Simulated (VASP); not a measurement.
Write the native input for VASP 6.6.1 that does the following.

| Property | Result |
| --- | --- |
| Task | single point |
| Functional | PBE |
| Potentials or basis | VASP PAW PBE potentials, release 64 (V_sv, Mo_sv, S) |
| Cutoff | 500 eV |
| k mesh | 3 × 3 × 2 |
| Occupations | gaussian, width 0.15 eV |
| Spin | collinear spin, ferromagnetic start |
| Starting moments | [2.0, 1.0, 0.0, 0.0, 0.0] μB |
| Dipole correction | no |
| Further INCAR settings | ALGO = Normal; EDIFF = 1e-06; NBANDS = 34 |

The structure of VMoS3 lies in POSCAR:

```
VMoS3
1.0
    3.3426421134      0.0000000000      0.0000000000
    0.0000000000      3.3426421134      0.0000000000
    0.0000000000      0.0000000000      8.9953093801
V Mo S
1 1 3
Direct
    0.0000000000      0.0000000000      0.5000000000
    0.0000000000      0.0000000000      0.0000000000
    0.0000000000      0.0000000000      0.7574638914
    0.0000000000      0.0000000000      0.2425361086
    0.5000000000      0.5000000000      0.5000000000
```

The cell was generated, and may not be a known phase.

The input as run:

INCAR

```
ALGO     = Normal         # electronic algorithm
EDIFF    = 1E-6           # SCF threshold, eV
ENCUT    = 500            # plane-wave cutoff, eV
GGA      = PE             # functional
GGA_COMPAT= F            
ISIF     = 2              # what is computed and relaxed
ISMEAR   = 0              # smearing method
ISPIN    = 2              # spin polarisation
LASPH    = T              # aspherical terms in the spheres
LCHARG   = F              # write CHGCAR
LMAXMIX  = 4              # l up to which the mixer works
LORBIT   = 11             # projections on sites
LREAL    = F              # projectors in reciprocal space
LWAVE    = F              # write WAVECAR
MAGMOM   = 2 1 0 0 0      # initial moments
NBANDS   = 34             # bands
NELM     = 200            # most SCF steps
PREC     = Accurate       # precision mode
SIGMA    = 0.15           # smearing width, eV
```

KPOINTS

```
k-points
0
Gamma
  3 3 2
```

Potentials or basis: VASP PAW PBE potentials, release 64 (V_sv, Mo_sv, S).

The run is started by

```sh
$ cat potpaw_PBE.64/V_sv/POTCAR potpaw_PBE.64/Mo_sv/POTCAR potpaw_PBE.64/S/POTCAR > POTCAR
$ mpirun -np 1 vasp_std > vasp.out
```

Results of the run:

```json
{
  "Pressure": "0.2 GPa",
  "Largest force": "0.052 eV/Å",
  "Net moment": "1.80 μB per cell",
  "Site moments": "V +1.07; Mo +0.69; S -0.08, -0.01 (each value once) μB",
  "Valence electrons inside the program's atomic spheres": "V 11.54; Mo 12.27; S 3.73, 3.75 (each value once)"
}
```

Caveat: the k points lie up to 0.63 Å⁻¹ apart.

Run time: 40 s on 1 thread of Intel Xeon 8481C, on a shared host, peak memory 0.23 GiB.
